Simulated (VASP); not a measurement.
Input of a VASP 6.6.1 run:

Contents of INCAR:

```
SYSTEM = W
PREC = Accurate
ENCUT = 600
EDIFF = 1E-8
ISMEAR = -1
SIGMA = 0.15
LREAL = .FALSE.
LASPH = .TRUE.
NELM = 60
ALGO = Fast
ISIF = 3
LWAVE = .FALSE.
LCHARG = .FALSE.
GGA = CA
NBANDS = 13
IBRION = 6
NFREE = 2
POTIM = 0.015
NSW = 1
```

The input KPOINTS:

```
Automatic mesh
0
G
  20 20 20
  0 0 0
```

The input POSCAR:

```
W
1.0
    0.0000000000      1.9579366131      1.9579366131
    1.9579366131      0.0000000000      1.9579366131
    1.9579366131      1.9579366131      0.0000000000
W
1
Direct
    0.0000000000      0.0000000000      0.0000000000
```

Potentials or basis: VASP PAW LDA potentials, release 64 (W_sv).

Launch:

```console
$ cat potpaw_LDA.64/W_sv/POTCAR > POTCAR
$ mpirun -np 1 vasp_std > vasp.out
```

Problem. Predict the elastic constants C11, C12, C44.

Solution. 189, 472, -53 GPa.

Problem. Predict the Voigt bulk modulus.

Solution. 378 GPa.

Elastic tensor in Voigt notation (GPa, in the Cartesian axes of the cell as first typed):
```
189 472 472   0   0   0
472 189 472   0   0   0
472 472 189   0   0   0
  0   0   0 -53   0   0
  0   0   0   0 -53   0
  0   0   0   0   0 -53
```

Note on the elastic constants: the cell is under a pressure of 17.3 GPa, the mean of the first three numbers on OUTCAR's first "in kB" line. By the convention of its IBRION = 6 tables, VASP leaves the pressure out of the nine constants of the upper-left block (C11, C12, …, C33). The slopes of stress against strain, which give the moduli and decide stability, include it. So 17.3 GPa was added to those nine, and the others, such as C44, are unchanged. That makes C11 189 GPa in place of 172, and the Voigt bulk modulus 378 GPa in place of 361.

Caveat: the cell is under stress, which shifts elastic constants; the elastic tensor has a negative eigenvalue, so either the cell is unstable as it stands or the mesh is too thin.

The LDA elastic-constant run behind this needed 34 min of wall time on one MPI rank of AMD EPYC 7R13. The host was shared with other jobs.
